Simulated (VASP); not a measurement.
A run of VASP 6.6.1 is set up as follows.

File INCAR:

```
SYSTEM = Er
ALGO = All ; EDIFF = 1E-6
ENCUT = 690 ; GGA = PE
GGA_COMPAT = .False. ; ISEARCH = 1
ISIF = 2 ; ISMEAR = 0
KPAR = 4 ; LASPH = .True.
LCHARG = .True. ; LMAXMIX = 6
LREAL = .False. ; LVHAR = .True.
LWAVE = .False. ; NBANDS = 17
NELM = 300 ; PREC = Accurate
SIGMA = 0.05
```

Contents of KPOINTS:

```
k-points
0
Gamma
  14 14 14
  0 0 0
```

Contents of POSCAR:

```
Er
1.0
    0.0000000000      2.5609923835      2.5609923835
    2.5609923835      0.0000000000      2.5609923835
    2.5609923835      2.5609923835      0.0000000000
Er
1
Direct
    0.0000000000      0.0000000000      0.0000000000
```

Potentials or basis: VASP PAW PBE potentials, release 64 (Er).

Run with:

```console
$ cat potpaw_PBE.64/Er/POTCAR > POTCAR
$ mpirun -np 4 vasp_std > vasp.out
```

Question: Predict the band gap on the k mesh.

Answer: Zero (bands 11 and 12 overlap by 0.07 eV).

Question: Predict the pressure.

Answer: -0.2 GPa.

Caveat: spin-orbit coupling is left out, which moves the levels of the heavy elements; semilocal functionals describe open f shells poorly, which spoils levels, moments and volumes. Spin polarisation is off, so any magnetic state and its effect on volume and gap are missing.

Cost: the PBE single point behind this took 89 s of wall time on 4 MPI ranks of Intel Xeon Platinum 8259CL (Skylake/Cascade Lake). The host was shared with other jobs.
